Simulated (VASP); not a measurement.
# Cr (Im-3m) in VASP: further runs, part 2 of 2

VASP 6.6.1. The steps go on from the part before.

## (6) Single point, r2SCAN

POSCAR

```
Cr
1.0
   -1.4149597590      1.4149597590      1.4149597590
    1.4149597590     -1.4149597590      1.4149597590
    1.4149597590      1.4149597590     -1.4149597590
Cr
1
Direct
    0.0000000000      0.0000000000      0.0000000000
```

INCAR.step1

```
ALGO     = Normal         # electronic algorithm
EDIFF    = 1E-5           # SCF threshold, eV
ENCUT    = 550            # plane-wave cutoff, eV
GGA      = PE             # functional
GGA_COMPAT= False        
ISMEAR   = 1              # smearing method
LASPH    = True           # aspherical terms in the spheres
LCHARG   = False          # write CHGCAR
LREAL    = False          # projectors in reciprocal space
LWAVE    = True           # write WAVECAR
NBANDS   = 12             # bands
NELM     = 120            # most SCF steps
PREC     = Accurate       # precision mode
SIGMA    = 1.0            # smearing width, eV
```

INCAR.step2

```
ALGO     = Normal         # electronic algorithm
EDIFF    = 1E-6           # SCF threshold, eV
ENCUT    = 550            # plane-wave cutoff, eV
GGA_COMPAT= False        
ISIF     = 2              # what is computed and relaxed
ISMEAR   = 1              # smearing method
ISTART   = 1            
LASPH    = True           # aspherical terms in the spheres
LCHARG   = False          # write CHGCAR
LMIXTAU  = True         
LREAL    = False          # projectors in reciprocal space
LWAVE    = False          # write WAVECAR
METAGGA  = R2SCAN         # meta-GGA
NBANDS   = 12             # bands
NELM     = 120            # most SCF steps
PREC     = Accurate       # precision mode
SIGMA    = 1.0            # smearing width, eV
```

KPOINTS

```
k-points
0
Gamma
  15 15 15
```

Potentials or basis: VASP PAW PBE potentials, release 64 (Cr_pv).

Started as:

```
$ cat potpaw_PBE.64/Cr_pv/POTCAR > POTCAR
$ cp INCAR.step1 INCAR
$ mpirun -np 1 vasp_std > vasp.out
$ cp INCAR.step2 INCAR
$ mpirun -np 1 vasp_std > vasp.out
```

OUTCAR:

```text
EDIFF = 1E-6
   ENCUT = 550
   ISIF = 2
   ISMEAR = 1
   ISTART = 1
   LASPH = True
   LREAL = False
   METAGGA = R2SCAN
   NELM = 120
   PREC = Accurate

 ion  position               nearest neighbor table
   1  0.000  0.000  0.000-

  LATTYP: Found a body centered cubic cell.
 ALAT       =     2.8299195180

  Lattice vectors:

 A1 = (  -1.4149597590,   1.4149597590,   1.4149597590)
 A2 = (   1.4149597590,  -1.4149597590,   1.4149597590)
 A3 = (   1.4149597590,   1.4149597590,  -1.4149597590)

Analysis of symmetry for initial positions (statically):
=====================================================================
 Subroutine PRICEL returns:
 Original cell was already a primitive cell.

 Routine SETGRP: Setting up the symmetry group for a
 body centered cubic supercell.

 Subroutine GETGRP returns: Found 48 space group operations
 (whereof 48 operations were pure point group operations)
 out of a pool of 48 trial point group operations.

The static configuration has the point symmetry O_h .

Analysis of symmetry for dynamics (positions and initial velocities):
=====================================================================
 Subroutine PRICEL returns:
 Original cell was already a primitive cell.

 Routine SETGRP: Setting up the symmetry group for a
 body centered cubic supercell.

 Subroutine GETGRP returns: Found 48 space group operations
 (whereof 48 operations were pure point group operations)
 out of a pool of 48 trial point group operations.

The dynamic configuration has the point symmetry O_h .

 Subroutine INISYM returns: Found 48 space group operations
 (whereof 48 operations are pure point group operations),
 and found     1 'primitive' translations

----------------------------------------------------------------------------------------

[... 109 lines left out ...]
     AMIX     =   0.40;   BMIX     =  1.00
     AMIX_MAG =   1.60;   BMIX_MAG =  1.00
  volume/ion in A,a.u.               =      11.33        76.47
  Fermi-wavevector in a.u.,A,eV,Ry     =   1.668673  3.153334 37.884995  2.784469
  Thomas-Fermi vector in A             =   2.754479
   LORBIT       =      0    0 simple, 1 ext, 2 COOP (PROOUT), +10 PAW based schemes
   METAGGA = R2SCAN    functional components
   LHFCALC =     F    Hartree Fock is set to
   AEXX    =    0.0000 exact exchange contribution
   IVDW    =     0    specifies the selected vdW correction
   LEPSILON=     F    determine dielectric tensor
   LRPA    =     F    only Hartree local field effects (RPA)
 non-spin polarized calculation
 Methfessel and Paxton  Order N= 1 SIGMA  =   1.00
  energy-cutoff  :      550.00
  volume of cell :       11.33
 maximum number of plane-waves:       350
   NGX =  9   NGY =  9   NGZ =  9

 number of electron      12.0000002 magnetization

 Free energy of the ion-electron system (eV)
  ---------------------------------------------------
  ext. energy  EPLUGINS =         0.00000000
  ---------------------------------------------------
  free energy    TOTEN  =       -14.76231657 eV

  energy without entropy =      -14.91014703  energy(sigma->0) =      -14.81159339

 E-fermi :  11.1320     XC(G=0): -15.1144

 val. band max:       11.1224534271   @ k =  -0.1333   0.2000   0.0667
 cond. band min:      11.1377696113   @ k =  -0.2000   0.2000   0.1333
 fundamental gap:      0.0153161842
 Fermi energy:        11.1320397144

 k-point     1 :       0.0000    0.0000    0.0000
  band No.  band energies     occupation
      1     -33.1358      2.00000
      2     -33.1358      2.00000
      3     -33.1358      2.00000
      4       2.7003      2.00000
      5      10.1856      2.03728
      6      10.1856      2.03727
      7      10.1856      2.03727
      8      12.6193     -0.05643
      9      12.6193     -0.05643
     10      14.3936     -0.00004
     11      34.4449      0.00000
     12      34.4449      0.00000
[... 331 lines left out ...]
 k-point    24 :       0.4000    0.2000    0.0000
  band No.  band energies     occupation
      1     -34.0256      2.00000
      2     -33.5975      2.00000
      3     -33.2365      2.00000
      4       7.3667      2.00000
      5       8.6248      2.00224
      6       9.9434      2.07049
      7      12.4734     -0.06735
      8      13.1459     -0.01529
      9      14.3199     -0.00006
     10      17.1556     -0.00000
     11      21.6277     -0.00000
     12      25.8533     -0.00000

 [... further k-points ...]
[... 5 lines left out ...]
  --------------------------------------------------------------------------------------
  -------------------------------------------------------------------------------------
  Total       -0.1193509     -0.1193509     -0.1193509      0.0000000     -0.0000000      0.0000000
  in kB      -16.8750072    -16.8750072    -16.8750072      0.0000000     -0.0000000      0.0000000
  external PRESSURE =     -16.8750072 kB  Pullay stress =       0.0000000 kB

 VOLUME and BASIS-vectors are now :
 -----------------------------------------------------------------------------
  energy-cutoff  :      550.00
  volume of cell :       11.33
      direct lattice vectors                 reciprocal lattice vectors
    -1.414959759  1.414959759  1.414959759     0.000000000  0.353366940  0.353366940
     1.414959759 -1.414959759  1.414959759     0.353366940  0.000000000  0.353366940
     1.414959759  1.414959759 -1.414959759     0.353366940  0.353366940  0.000000000

 POSITION                                       TOTAL-FORCE (eV/Angst)
 -----------------------------------------------------------------------------------
      0.00000      0.00000      0.00000         0.000000     -0.000000      0.000000
 -----------------------------------------------------------------------------------
    total drift:                                0.000000     -0.000000      0.000000

  FREE ENERGIE OF THE ION-ELECTRON SYSTEM (eV)
  ---------------------------------------------------
  free  energy   TOTEN  =       -14.7623165729 eV

  energy  without entropy=      -14.9101470280  energy(sigma->0) =      -14.81159339
```

OSZICAR.step1:

```text
N       E                     dE             d eps       ncg     rms          rms(c)
DAV:   1     0.823601691180E+02    0.82360E+02   -0.72699E+03  2892   0.125E+03
DAV:   2    -0.991124013935E+01   -0.92271E+02   -0.89207E+02  2912   0.304E+02
DAV:   3    -0.111178835934E+02   -0.12066E+01   -0.12002E+01  3180   0.418E+01
DAV:   4    -0.111241776266E+02   -0.62940E-02   -0.62939E-02  3064   0.301E+00
DAV:   5    -0.111242522612E+02   -0.74635E-04   -0.74633E-04  3160   0.303E-01    0.132E+01
DAV:   6    -0.948716334348E+01    0.16371E+01   -0.42468E+00  3032   0.352E+01    0.206E+00
DAV:   7    -0.947068357599E+01    0.16480E-01   -0.48391E-02  2932   0.296E+00    0.110E+00
DAV:   8    -0.946081793126E+01    0.98656E-02   -0.25570E-03  3112   0.825E-01    0.129E-01
DAV:   9    -0.946080720271E+01    0.10729E-04   -0.48742E-04  2940   0.349E-01    0.377E-02
DAV:  10    -0.946080203757E+01    0.51651E-05   -0.13816E-05  2176   0.662E-02
   1 F= -.94608020E+01 E0= -.95128786E+01  d E =0.156230E+00
```

It took 25 s on 1 thread of Intel Xeon 6975P-C (Granite Rapids), shared host; peak memory 0.13 GiB.

Results:

| Item | Value |
| --- | --- |
| Free energy | -14.7623 eV |
| Pressure | -1.7 GPa |
| Band gap on the k mesh | zero (band 6 reaches 13.60 eV, above the bottom of band 7 at 10.19 eV) |

Caveat: the PAW data sets were made with another functional, which shifts forces and pressure a little; the run has no spin polarisation.

## (7) Overview

| smearing | gap on the mesh (eV) | pressure (GPa) |
| --- | --- | --- |
| methfessel-paxton 0.1 eV | none | 0.6 |
| methfessel-paxton 0.2 eV | none | 0.6 |
| methfessel-paxton 0.3 eV | none | 0.5 |
| methfessel-paxton 0.6 eV | none | 0.2 |
| methfessel-paxton 1 eV | none | -1.7 |

Alike in all rows: task single point; level r2SCAN; potentials or basis VASP PAW PBE potentials, release 64 (Cr_pv); no spin polarisation; cell as given; k mesh 15 × 15 × 15; cutoff (eV) 550.

Every run on the cell as given and a fine mesh finds a metal.

Caveats: the PAW data sets were made with another functional, which shifts forces and pressure a little; the run has no spin polarisation.

Absolute energies hang on the potentials; compare differences alone.
